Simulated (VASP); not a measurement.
Wanted: the native input for a VASP 6.6.1 run.

```yaml
Task: single point
Functional: PBEsol
Potentials_or_basis: VASP PAW PBE potentials, release 64 (Rb_sv)
Cutoff: 500 eV
k_mesh: 11 × 11 × 11
Occupations: fermi-dirac, width 0.05 eV
Spin: no spin polarisation
Dipole_correction: no
Further_INCAR_settings: ALGO = Normal; EDIFF = 1e-06; NBANDS = 10
```

The structure of Rb lies in POSCAR:

```
Rb
1.0
    2.7823811584      2.7823811584      2.7823811584
   -2.7823811584      2.7823811584      2.7823811584
   -2.7823811584     -2.7823811584      2.7823811584
Rb
1
Direct
    0.0000000000      0.0000000000      0.0000000000
```

The input as run:

INCAR

```
SYSTEM = Rb
PREC = Accurate
ENCUT = 500
EDIFF = 1E-6
ISMEAR = -1
SIGMA = 0.05
LREAL = .FALSE.
LASPH = .TRUE.
NELM = 120
ALGO = Normal
ISIF = 2
LWAVE = .FALSE.
LCHARG = .TRUE.
GGA = PS
LELF = .TRUE.
LVHAR = .TRUE.
NBANDS = 10
GGA_COMPAT = .FALSE.
```

KPOINTS

```
regular mesh
0
G
  11 11 11
  0 0 0
```

Potentials or basis: VASP PAW PBE potentials, release 64 (Rb_sv).

The run is started by

```bash
$ cat potpaw_PBE.64/Rb_sv/POTCAR > POTCAR
$ mpirun -np 1 vasp_std > vasp.out
```

It gave:

```yaml
Pressure: 0.0 GPa
Band_gap_on_the_k_mesh: zero (an odd number of electrons rules out a gap without spin polarisation)
```

Caveat: the PAW data sets were made with another functional, which shifts forces and pressure a little.

Wall time 35 s on 1 thread of Intel Xeon 8481C (shared host), peak memory 0.22 GiB.
